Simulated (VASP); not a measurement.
# Bi2Te3 in VASP: a series of runs

Bi2Te3 is run at these levels: PBE; tasks: single point.

Everything below comes from runs of VASP 6.6.1. Logs are shortened: lines on timing, memory, paths and dates and some standing lists are left out, and cuts for length are marked.

## 1. The cell of the first run

The cell holds a slab with vacuum, 10 atoms: a = 4.472 Å, b = 4.472 Å, c = 32.870 Å, α = 90.00°, β = 90.00°, γ = 120.00°.

## 2. Single point, PBE

File INCAR:

```
SYSTEM = Bi2Te3
ALGO = Normal ; DIPOL = 0.5 0.5 0.501
EDIFF = 1E-6 ; ENCUT = 520
GGA = PE ; IDIPOL = 3
ISIF = 2 ; ISMEAR = 0
LASPH = .True. ; LCHARG = .False.
LDIPOL = .True. ; LREAL = .False.
LWAVE = .False. ; NBANDS = 59
NELM = 80 ; PREC = Accurate
SIGMA = 0.1
```

File KPOINTS:

```
k-points
0
Gamma
  9 9 1
  0 0 0
```

File POSCAR:

```
Bi2Te3
1.0
    4.4715302975      0.0000000000      0.0000000000
   -2.2357651487      3.8724588314      0.0000000000
    0.0000000000      0.0000000000     32.8695775667
Bi Te
4 6
Direct
    0.3333333333      0.6666666667      0.2281745174
    0.6666666667      0.3333333333      0.2956808242
    0.0000000000      0.0000000000      0.5274211111
    0.3333333333      0.6666666667      0.5949274179
    0.0000000000      0.0000000000      0.3505202400
    0.3333333333      0.6666666667      0.4115840377
    0.6666666667      0.3333333333      0.4725788889
    0.6666666667      0.3333333333      0.6497668337
    0.0000000000      0.0000000000      0.7108306313
    0.3333333333      0.6666666667      0.7718254826
```

Potentials or basis: VASP PAW PBE potentials, release 64 (Bi_d, Te).

The run is started by

```sh
> cat potpaw_PBE.64/Bi_d/POTCAR potpaw_PBE.64/Te/POTCAR > POTCAR
> mpirun -np 1 vasp_std > vasp.out
```

OUTCAR:

```text
SYSTEM = Bi2Te3
   EDIFF = 1E-6
   ENCUT = 520
   GGA = PE
   ISIF = 2
   ISMEAR = 0
   LASPH = .True.
   LREAL = .False.
   NELM = 80
   PREC = Accurate

 ion  position               nearest neighbor table
   1  0.333  0.667  0.228-   2 3.40   2 3.40   2 3.40
   2  0.667  0.333  0.296-   5 3.15   5 3.15   5 3.15   1 3.40   1 3.40   1 3.40
   3  0.000  0.000  0.527-   7 3.15   7 3.15   7 3.15   4 3.40   4 3.40   4 3.40
   4  0.333  0.667  0.595-   8 3.15   8 3.15   8 3.15   3 3.40   3 3.40   3 3.40
   5  0.000  0.000  0.351-   2 3.15   2 3.15   2 3.15   6 3.27   6 3.27   6 3.27
   6  0.333  0.667  0.412-   7 3.27   7 3.27   7 3.27   5 3.27   5 3.27   5 3.27
   7  0.667  0.333  0.473-   3 3.15   3 3.15   3 3.15   6 3.27   6 3.27   6 3.27
   8  0.667  0.333  0.650-   4 3.15   4 3.15   4 3.15   9 3.27   9 3.27   9 3.27
   9  0.000  0.000  0.711-  10 3.27  10 3.27  10 3.27   8 3.27   8 3.27   8 3.27
  10  0.333  0.667  0.772-   9 3.27   9 3.27   9 3.27

  LATTYP: Found a hexagonal cell.
 ALAT       =     4.4715302975
 C/A-ratio  =     7.3508565032

  Lattice vectors:

 A1 = (   4.4715302975,   0.0000000000,   0.0000000000)
 A2 = (  -2.2357651487,   3.8724588314,   0.0000000000)
 A3 = (   0.0000000000,   0.0000000000,  32.8695775667)

Analysis of symmetry for initial positions (statically):
=====================================================================
 Subroutine PRICEL returns:
 Original cell was already a primitive cell.

 Routine SETGRP: Setting up the symmetry group for a
 hexagonal supercell.

 Subroutine GETGRP returns: Found  6 space group operations
 (whereof  6 operations were pure point group operations)
 out of a pool of 24 trial point group operations.

The static configuration has the point symmetry C_3v.

Analysis of symmetry for dynamics (positions and initial velocities):
=====================================================================
 Subroutine PRICEL returns:
 Original cell was already a primitive cell.

 Routine SETGRP: Setting up the symmetry group for a
 hexagonal supercell.

 Subroutine GETGRP returns: Found  6 space group operations
 (whereof  6 operations were pure point group operations)
 out of a pool of 24 trial point group operations.

The dynamic configuration has the point symmetry C_3v.

 Subroutine INISYM returns: Found  6 space group operations
 (whereof  6 operations are pure point group operations),
 and found     1 'primitive' translations

----------------------------------------------------------------------------------------

                                     Primitive cell

  volume of cell :     569.1636

  direct lattice vectors                    reciprocal lattice vectors
     4.471530298  0.000000000  0.000000000     0.223637085  0.129116931  0.000000000
    -2.235765149  3.872458831  0.000000000     0.000000000  0.258233862  0.000000000
     0.000000000  0.000000000 32.869577567     0.000000000  0.000000000  0.030423269

  length of vectors
     4.471530298  4.471530297 32.869577567     0.258233862  0.258233862  0.030423269

  position of ions in fractional coordinates (direct lattice)
     0.333333333  0.666666667  0.228174517
     0.666666667  0.333333333  0.295680824
     0.000000000  0.000000000  0.527421111
     0.333333333  0.666666667  0.594927418
     0.000000000  0.000000000  0.350520240
     0.333333333  0.666666667  0.411584038
     0.666666667  0.333333333  0.472578889
     0.666666667  0.333333333  0.649766834
     0.000000000  0.000000000  0.710830631
     0.333333333  0.666666667  0.771825483

  ion indices of the primitive-cell ions
   primitive index   ion index
                 1           1
                 2           2
                 3           3
                 4           4
                 5           5
                 6           6
                 7           7
                 8           8
                 9           9
                10          10

----------------------------------------------------------------------------------------

 KPOINTS: k-points

Automatic generation of k-mesh.
 Grid dimensions read from file:
 generate k-points for:    9    9    1

 Generating k-lattice:

  Cartesian coordinates                     Fractional coordinates (reciprocal lattice)
     0.024848565  0.014346326  0.000000000     0.111111111  0.000000000  0.000000000
     0.000000000  0.028692651  0.000000000     0.000000000  0.111111111  0.000000000
     0.000000000  0.000000000  0.030423269     0.000000000  0.000000000  1.000000000

  Length of vectors
     0.028692651  0.028692651  0.030423269

  Shift w.r.t. Gamma in fractional coordinates (k-lattice)
     0.000000000  0.000000000  0.000000000

 Subroutine IBZKPT returns following result:
 ===========================================

 Found     12 irreducible k-points:

 Following reciprocal coordinates:
            Coordinates               Weight
  0.000000  0.000000  0.000000      1.000000
  0.111111 -0.000000  0.000000      6.000000
  0.222222 -0.000000  0.000000      6.000000
  0.333333  0.000000  0.000000      6.000000
  0.444444 -0.000000  0.000000      6.000000
  0.111111  0.111111  0.000000      6.000000
  0.222222  0.111111  0.000000     12.000000
  0.333333  0.111111  0.000000     12.000000
  0.444444  0.111111  0.000000      6.000000
  0.222222  0.222222  0.000000      6.000000
  0.333333  0.222222  0.000000     12.000000
  0.333333  0.333333  0.000000      2.000000
   k-points           NKPTS =     12   k-points in BZ     NKDIM =     12   number of bands    NBANDS=     59
   number of dos      NEDOS =    301   number of ions     NIONS =     10
   total plane-waves  NPLWV = 324000
   dimension x,y,z NGX =    36 NGY =   36 NGZ =  250
   dimension x,y,z NGXF=    72 NGYF=   72 NGZF=  500
   ions per type =               4   6
   NGX,Y,Z   is equivalent  to a cutoff of  13.38, 13.38, 12.64 a.u.
   NGXF,Y,Z  is equivalent  to a cutoff of  26.77, 26.77, 25.29 a.u.
 SYSTEM =  Bi2Te3
   PREC   = accura    normal or accurate (medium, high low for compatibility)
   ISTART =      0    job   : 0-new  1-cont  2-samecut
   ICHARG =      2    charge: 1-file 2-atom 10-const
   ISPIN  =      1    spin polarized calculation?
   LNONCOLLINEAR =      F non collinear calculations
   LSORBIT =      F    spin-orbit coupling
   LASPH  =      T    aspherical Exc in radial PAW
   ENCUT  =  520.0 eV  38.22 Ry    6.18 a.u.   8.31  8.31 61.12*2*pi/ulx,y,z
   NELM   =     80;   NELMIN=  2; NELMDL= -5     # of ELM steps
   EDIFF  = 0.1E-05   stopping-criterion for ELM
   LREAL  =      F    real-space projection
   EDIFFG = 0.1E-04   stopping-criterion for IOM
   NSW    =      0    number of steps for IOM
   IBRION =     -1    ionic relax: 0-MD 1-quasi-New 2-CG
   NFREE  =      0    steps in history (QN), initial steepest desc. (CG)
   ISIF   =      2    stress and relaxation
   ISYM   =      2    0-nonsym 1-usesym 2-fastsym
   POTIM  = 0.5000    time-step for ionic-motion
   TEBEG  =    0.0;   TEEND  =   0.0 temperature during run
   PSTRESS=    0.0 pullay stress
   NELECT =      96.0000    total number of electrons
   NUPDOWN=      -1.0000    fix difference up-down
   EMIN   =  10.00;   EMAX   =-10.00  energy-range for DOS
   EFERMI =   0.00;   METHOD = LEGACY
   ISMEAR =     0;   SIGMA  =   0.10  broadening in eV -4-tet -1-fermi 0-gaus
   EFERMI_NEDOS =   21; number of points for ismear=-14 and -15
   IALGO  =     38    algorithm
   IMIX   =      4    mixing-type and parameters
     AMIX     =   0.40;   BMIX     =  1.00
     AMIX_MAG =   1.60;   BMIX_MAG =  1.00
  volume/ion in A,a.u.               =      56.92       384.09
  Fermi-wavevector in a.u.,A,eV,Ry     =   0.904523  1.709300 11.131764  0.818162
  Thomas-Fermi vector in A             =   2.027980
   LORBIT       =      0    0 simple, 1 ext, 2 COOP (PROOUT), +10 PAW based schemes
   GGA     = PE    functional components
   LHFCALC =     F    Hartree Fock is set to
   AEXX    =    0.0000 exact exchange contribution
   IVDW    =     0    specifies the selected vdW correction
   LEPSILON=     F    determine dielectric tensor
   LRPA    =     F    only Hartree local field effects (RPA)
 non-spin polarized calculation
 Gauss-broadening in eV      SIGMA  =   0.10
  energy-cutoff  :      520.00
  volume of cell :      569.16
 maximum number of plane-waves:     15405
 NGX is ok and might be reduce to    36

 dipolmoment           0.000000      0.000000     -0.004413 electrons x Angstroem

 number of electron      96.0000014 magnetization

 dipolmoment           0.000000      0.000000      0.046537 electrons x Angstroem

 Free energy of the ion-electron system (eV)
  ---------------------------------------------------
  ext. energy  EPLUGINS =         0.00000000
  ---------------------------------------------------
  free energy    TOTEN  =       -32.75857445 eV

  energy without entropy =      -32.73567210  energy(sigma->0) =      -32.74712327

 E-fermi :   1.9086     XC(G=0):  -6.1563

 val. band max:        1.9045503579   @ k =   0.0000   0.0000   0.0000
 cond. band min:       1.9974349743   @ k =   0.4444  -0.0000   0.0000
 fundamental gap:      0.0928846163
 Fermi energy:         1.9086482055

 k-point     1 :       0.0000    0.0000    0.0000
  band No.  band energies     occupation
      1     -21.0320      2.00000
      2     -21.0320      2.00000
      3     -20.9885      2.00000
      4     -20.9784      2.00000
      5     -20.9784      2.00000
      6     -20.9578      2.00000
[... 51 lines left out ...]
     58       3.8927      0.00000
     59       3.9591      0.00000

 k-point     2 :       0.1111   -0.0000    0.0000
  band No.  band energies     occupation
      1     -21.0316      2.00000
      2     -21.0299      2.00000
      3     -20.9866      2.00000
      4     -20.9782      2.00000
      5     -20.9762      2.00000
      6     -20.9572      2.00000
[... 51 lines left out ...]
     58       4.0916      0.00000
     59       4.1242      0.00000

 k-point     3 :       0.2222   -0.0000    0.0000
  band No.  band energies     occupation
      1     -21.0304      2.00000
      2     -21.0237      2.00000
      3     -20.9845      2.00000
      4     -20.9750      2.00000
      5     -20.9702      2.00000
      6     -20.9556      2.00000
[... 494 lines left out ...]
      5     -20.9612      2.00000
      6     -20.9590      2.00000
[... 51 lines left out ...]
     58       5.1351      0.00000
     59       5.4338      0.00000

 k-point    12 :       0.3333    0.3333    0.0000
  band No.  band energies     occupation
      1     -21.0348      2.00000
      2     -20.9834      2.00000
      3     -20.9802      2.00000
      4     -20.9677      2.00000
      5     -20.9652      2.00000
      6     -20.9599      2.00000
[... 51 lines left out ...]
     58       5.6038      0.00000
     59       5.6064      0.00000

------------------------ aborting loop because EDIFF is reached ----------------------------------------

 vacuum level on the upper side and lower side of the slab       (xc-potential included)        -0.158        -0.599

  FORCE on cell =-STRESS in cart. coord.  units (eV):
  Direction    XX          YY          ZZ          XY          YZ          ZX
  --------------------------------------------------------------------------------------
  -------------------------------------------------------------------------------------
  Total       -3.0626694     -3.0626694     -5.4385495     -0.0000000      0.0000000     -0.0000000
  in kB       -8.6213166     -8.6213166    -15.3093431     -0.0000000      0.0000000     -0.0000000
  external PRESSURE =     -10.8506587 kB  Pullay stress =       0.0000000 kB

 VOLUME and BASIS-vectors are now :
 -----------------------------------------------------------------------------
  energy-cutoff  :      520.00
  volume of cell :      569.16
      direct lattice vectors                 reciprocal lattice vectors
     4.471530298  0.000000000  0.000000000     0.223637085  0.129116931  0.000000000
    -2.235765149  3.872458831  0.000000000     0.000000000  0.258233862  0.000000000
     0.000000000  0.000000000 32.869577567     0.000000000  0.000000000  0.030423269

 POSITION                                       TOTAL-FORCE (eV/Angst)
 -----------------------------------------------------------------------------------
     -0.00000      2.58164      7.50000        -0.000000      0.000000      0.904168
      2.23577      1.29082      9.71890        -0.000000      0.000000     -1.328671
      0.00000      0.00000     17.33611        -0.000000      0.000000      0.926934
     -0.00000      2.58164     19.55501        -0.000000     -0.000000     -0.896927
      0.00000      0.00000     11.52145         0.000000      0.000000      0.618655
     -0.00000      2.58164     13.52859        -0.000000      0.000000      0.189515
      2.23577      1.29082     15.53347        -0.000000      0.000000     -0.766129
      2.23577      1.29082     21.35756         0.000000      0.000000      0.783594
      0.00000      0.00000     23.36470         0.000000      0.000000      0.642738
     -0.00000      2.58164     25.36958         0.000000      0.000000     -1.073877
 -----------------------------------------------------------------------------------
    total drift:                                0.000000      0.000000      0.002185

  FREE ENERGIE OF THE ION-ELECTRON SYSTEM (eV)
  ---------------------------------------------------
  free  energy   TOTEN  =       -32.7585744473 eV

  energy  without entropy=      -32.7356721023  energy(sigma->0) =      -32.74712327

 vacuum level on the upper side and lower side of the slab         6.317         5.865
```

It took 16 min on 1 thread of Intel Xeon Platinum 8488C (Sapphire Rapids), shared host; peak memory 0.86 GiB.

What came out:

```yaml
Free_energy: -32.7586 eV
Largest_force: 1.329 eV/Å
Band_gap_on_the_k_mesh: 0.01 eV (least direct gap 0.05 eV)
```

Forces on the atoms (eV/Å):
```
Bi   0.000  0.000  0.904
Bi   0.000  0.000 -1.329
Bi   0.000  0.000  0.927
Bi   0.000  0.000 -0.897
Te   0.000  0.000  0.619
Te   0.000  0.000  0.190
Te   0.000  0.000 -0.766
Te   0.000  0.000  0.784
Te   0.000  0.000  0.643
Te   0.000  0.000 -1.074
```

Levels at points of the mesh, in eV from the valence-band top:
```
           k point  band 45  band 46  band 47  band 48  band 49  band 50  band 51  band 52
(0.00, 0.00, 0.00)    -0.82    -0.72    -0.09    -0.09     0.02     0.39     0.39     0.40
```

Caveat: the smearing spreads over this small gap; spin-orbit coupling is left out, which moves the levels of the heavy elements.

## 3. Single point, PBE

File INCAR:

```
SYSTEM = Bi2Te3
ALGO = Normal
DIPOL = 0.5 0.5 0.501
EDIFF = 1E-6
ENCUT = 520
GGA = PE
IDIPOL = 3
ISIF = 2
ISMEAR = 0
LASPH = .True.
LCHARG = .False.
LDIPOL = .True.
LREAL = .False.
LWAVE = .False.
NBANDS = 59
NELM = 80
PREC = Accurate
SIGMA = 0.1
```

KPOINTS is that of step 2.

File POSCAR:

```
Bi2Te3
1.0
    4.4715302975      0.0000000000      0.0000000000
   -2.2357651487      3.8724588314      0.0000000000
    0.0000000000      0.0000000000     32.8695775667
Bi Te
4 6
Direct
    0.3333333333      0.6666666667      0.2315596837
    0.6666666667      0.3333333333      0.2830129690
    0.0000000000      0.0000000000      0.5357422710
    0.3333333333      0.6666666667      0.5882344454
    0.0000000000      0.0000000000      0.3560885741
    0.3333333333      0.6666666667      0.4097918392
    0.6666666667      0.3333333333      0.4630573466
    0.6666666667      0.3333333333      0.6626684541
    0.0000000000      0.0000000000      0.7159339941
    0.3333333333      0.6666666667      0.7672204074
```

Potentials or basis: VASP PAW PBE potentials, release 64 (Bi_d, Te).

The run is started by

```sh
> cat potpaw_PBE.64/Bi_d/POTCAR potpaw_PBE.64/Te/POTCAR > POTCAR
> mpirun -np 1 vasp_std > vasp.out
```

Run time: 12 min. Hardware: 1 thread of Intel Xeon Platinum 8488C (Sapphire Rapids), shared host; peak memory 0.81 GiB.

Results (log left out):

| Item | Value |
| --- | --- |
| Free energy | -33.9308 eV |
| Largest force | 0.031 eV/Å |
| Band gap on the k mesh | zero (bands 48 and 49 overlap by 0.05 eV) |

Forces in eV/Å, atoms in the order of the input:
```
Bi   0.000  0.000 -0.031
Bi   0.000  0.000  0.017
Bi   0.000  0.000 -0.009
Bi   0.000  0.000  0.002
Te   0.000  0.000  0.009
Te   0.000  0.000  0.006
Te   0.000  0.000  0.011
Te   0.000  0.000 -0.013
Te   0.000  0.000  0.000
Te   0.000  0.000  0.008
```

Levels at points of the mesh, in eV from the Fermi level:
| k point | band 44 | band 45 | band 46 | band 47 | band 48 | band 49 | band 50 | band 51 | band 52 | band 53 |
| --- | --- | --- | --- | --- | --- | --- | --- | --- | --- | --- |
| (0.00, 0.00, 0.00) | -0.51 | -0.45 | -0.45 | -0.25 | -0.25 | -0.14 | 0.37 | 0.37 | 0.68 | 0.68 |

Caveat: spin-orbit coupling is left out, which moves the levels of the heavy elements.

The gap in the log of VASP goes by the Fermi energy; the results here count the filled bands.